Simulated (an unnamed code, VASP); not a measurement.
Li3S2 in VASP and in the unnamed code

INCAR

```
PREC     = Accurate       # precision mode
ENCUT    = 600            # plane-wave cutoff, eV
EDIFF    = 1E-7           # SCF threshold, eV
ISMEAR   = 0              # smearing method
SIGMA    = 0.1            # smearing width, eV
LREAL    = False          # projectors in reciprocal space
LASPH    = True           # aspherical terms in the spheres
NELM     = 60             # most SCF steps
ALGO     = Normal         # electronic algorithm
ISIF     = 3              # what is computed and relaxed
LWAVE    = False          # write WAVECAR
LCHARG   = False          # write CHGCAR
GGA      = PE             # functional
IBRION   = 2              # ionic algorithm
NSW      = 90             # ionic steps
EDIFFG   = -0.04          # ionic threshold
```

KPOINTS

```
regular mesh
0
Gamma
  4 4 4
```

The input POSCAR:

```
Li3S2
1.0
    5.7770369400      0.0000000000      0.0000000000
    0.0000000000      7.4158007400      0.0000000000
    0.0000000000      0.0000000000      4.1405577800
Li S
6 4
Direct
    0.2177483100      0.5000000000      0.0000000000
    0.2822516900      0.5000000000      0.5000000000
    0.7822516900      0.5000000000      0.0000000000
    0.7177483100      0.5000000000      0.5000000000
    0.0000000000      0.0000000000      0.0000000000
    0.5000000000      0.0000000000      0.5000000000
    0.2500000000      0.2622026100      0.2500000000
    0.2500000000      0.7377973900      0.7500000000
    0.7500000000      0.7377973900      0.7500000000
    0.7500000000      0.2622026100      0.2500000000
```

Input for the unnamed code:

```yaml
crystal:
  lattice:
    - [5.77703694, 0.0, 0.0]
    - [0.0, 7.41580074, 0.0]
    - [0.0, 0.0, 4.14055778]
  atoms:
    - { symbol: Li, position: [0.21774831, 0.5, 0.0] }
    - { symbol: Li, position: [0.28225169, 0.5, 0.5] }
    - { symbol: Li, position: [0.78225169, 0.5, 0.0] }
    - { symbol: Li, position: [0.71774831, 0.5, 0.5] }
    - { symbol: Li, position: [0.0, 0.0, 0.0] }
    - { symbol: Li, position: [0.5, 0.0, 0.5] }
    - { symbol: S, position: [0.25, 0.26220261, 0.25] }
    - { symbol: S, position: [0.25, 0.73779739, 0.75] }
    - { symbol: S, position: [0.75, 0.73779739, 0.75] }
    - { symbol: S, position: [0.75, 0.26220261, 0.25] }
basis:
  ecutwfc: 420
kpoints:
  mp_grid: { grid: [4, 4, 4] }
hamiltonian:
  xc: pbe
scf:
  occupations: { method: gaussian, width: 0.1 }
  lower_state_search: "off"
output:
  forces: true
  stress: true
  eigenvalues: true
relax:
  adjacent_minimum: "off"
  f_tol: 0.04
  max_steps: 70
  cell: { stress_tol: 0.4 }
```

Alike in both runs: task relaxation of cell and atoms; functional PBE; k mesh 4 × 4 × 4; occupations gaussian, width 0.1 eV; no spin polarisation.

|  | VASP | unnamed code |
| --- | --- | --- |
| version | VASP 6.6.1 | unnamed code |
| potentials or method | VASP PAW PBE potentials, release 64 (Li_sv, S), cutoff 600 eV | scalar-relativistic, plane waves, PAW |
| valence electrons in the cell | 42 | 42 |

```csv
,VASP,unnamed code,unnamed code less VASP
"gap on the k mesh at the Fermi level, each at its own relaxed structure (eV)",none,none,-
relaxed volume (Å³/atom),21.36,18.53,-2.828
relaxed cell length with the largest relative difference (Å),5.429,3.845,-1.5836
```

A gap of «none» marks a metal or a gap that the smearing closes. One of these differences is far larger than is usual between the two programs; its cause wasn't traced.

The k mesh is coarse, so the values compare programs but aren't converged. Noted on VASP's run: the cutoff is short for stress, so the pressure is rough; the volume moved by over 15 %.

Time and hardware:

- unnamed code: 5.0 min of wall time on 1 thread of an AMD EPYC 7R32 (Zen 2), started by `dft run input.yaml --threads 1 --pin off --max-ram 2560MiB --backend cpu --events-out ev --progress --plain --runs-dir out`.

Each run was timed once on a host shared with other jobs, which can slow it. The unnamed code's time covers its whole relaxation, of 34 steps. The unnamed code was a development build. These times show the scale of the cost.
